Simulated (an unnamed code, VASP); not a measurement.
**Mo: VASP beside the unnamed code**

Contents of INCAR:

```
SYSTEM = Mo
PREC     = Accurate       ! precision mode
ENCUT    = 520            ! plane-wave cutoff, eV
EDIFF    = 1E-7           ! SCF threshold, eV
ISMEAR   = 1              ! smearing method
SIGMA    = 0.6            ! smearing width, eV
LREAL    = .False.        ! projectors in reciprocal space
LASPH    = .True.         ! aspherical terms in the spheres
NELM     = 60             ! most SCF steps
ALGO     = Normal         ! electronic algorithm
ISIF     = 2              ! what is computed and relaxed
LWAVE    = .False.        ! write WAVECAR
LCHARG   = .False.        ! write CHGCAR
GGA      = CA             ! functional
NBANDS   = 13             ! bands
```

KPOINTS

```
regular mesh
0
Gamma
  14 14 14
  0 0 0
```

POSCAR

```
Mo
1.0
   -1.5565618036      1.5565618036      1.5565618036
    1.5565618036     -1.5565618036      1.5565618036
    1.5565618036      1.5565618036     -1.5565618036
Mo
1
Direct
    0.0000000000      0.0000000000      0.0000000000
```

Input for the unnamed code:

```yaml
crystal:
  lattice:
    - [-1.5565618036, 1.5565618036, 1.5565618036]
    - [1.5565618036, -1.5565618036, 1.5565618036]
    - [1.5565618036, 1.5565618036, -1.5565618036]
  atoms:
    - { symbol: Mo, position: [0.0, 0.0, 0.0] }
hamiltonian:
  xc: lda
  pseudopotentials:
    kind: paw
    paw:
      Mo: "pseudopotentials/Mo.paw"
basis:
  ecutwfc: 420
  fft_grid_basis: typed
kpoints:
  mp_grid: { grid: [14, 14, 14], shift: [0, 0, 0] }
magnetization:
  spin_polarized: false
scf:
  occupations: { method: cold, width: 0.6 }
  lower_state_search: "off"
output:
  stress: true
```

Alike in both runs: task single point; functional LDA; k mesh 14 × 14 × 14; no spin polarisation.

|  | VASP | unnamed code |
| --- | --- | --- |
| version | VASP 6.6.1 | unnamed code |
| potentials or method | VASP PAW LDA potentials, release 64 (Mo_sv), cutoff 520 eV | plane waves (420 eV) with PAW, scalar-relativistic |
| occupations | methfessel-paxton of order 1, width 0.6 eV | cold, width 0.6 eV |
| valence electrons in the cell | 14 | 14 |

|  | VASP | unnamed code | unnamed code less VASP |
| --- | --- | --- | --- |
| pressure (GPa) | 0.9 | -0.4 | -1.29 |

LDA's correlation is that of Perdew and Zunger in VASP and of Perdew and Wang (1992) in the unnamed code.

Time and hardware:

|  | VASP | unnamed code |
| --- | --- | --- |
| wall time | not given | 0.73 s |
| run on | 1 core | 2 threads |
| processor | Intel Xeon Platinum 8259CL (Skylake/Cascade Lake) | Arm Neoverse V1 |
| launch command | `mpirun -np 1 vasp_std > vasp.out` | `dft run input.yaml --threads 2 --pin off --max-ram 5120MiB --backend cpu --events-out ev --progress --plain --runs-dir out` |

Each time is that of a single run on a shared host, so it is rough. A time includes anything else that the run computed. The unnamed code was a development build. These times show the scale of the cost.
